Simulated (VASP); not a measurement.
Here is a VASP 6.6.1 calculation.

File INCAR:

```
SYSTEM = TaS2
ALGO = Normal ; EDIFF = 1E-6
ENCUT = 500 ; GGA = PE
GGA_COMPAT = .FALSE. ; ISIF = 2
ISMEAR = 0 ; ISPIN = 2
LASPH = .TRUE. ; LCHARG = .FALSE.
LMAXMIX = 4 ; LORBIT = 11
LREAL = .FALSE. ; LWAVE = .FALSE.
MAGMOM = 0.05 0 0 ; NBANDS = 22
NELM = 200 ; PREC = Accurate
SIGMA = 0.05
```

File KPOINTS:

```
k-points
0
G
  12 12 6
  0 0 0
```

File POSCAR:

```
TaS2
1.0
    3.3380040275      0.0000000000      0.0000000000
   -1.6690020137      2.8907962857      0.0000000000
    0.0000000000      0.0000000000      5.9021981576
Ta S
1 2
Direct
    0.0000000000      0.0000000000      0.0000000000
    0.3333333333      0.6666666667      0.2614569314
    0.6666666667      0.3333333333      0.7385430686
```

Potentials or basis: VASP PAW PBE potentials, release 64 (Ta_pv, S).

Command:

```bash
$ cat potpaw_PBE.64/Ta_pv/POTCAR potpaw_PBE.64/S/POTCAR > POTCAR
$ mpirun -np 1 vasp_std > vasp.out
```

Question: What does it give for the pressure?

Answer: 2.9 GPa.

Question: What does it give for the net moment?

Answer: 0.00 μB per cell.

Question: What does it give for the largest force?

Answer: 0.013 eV/Å.

Stress tensor (GPa, compression positive):
```
2.87 0.00 0.00
0.00 2.87 0.00
0.00 0.00 2.96
```

Timing: the PBE single point behind this (3 atoms in its input) took 2.3 min of wall time on one MPI rank of virtual AMD Turin. The host was shared with other jobs, which can slow a run.
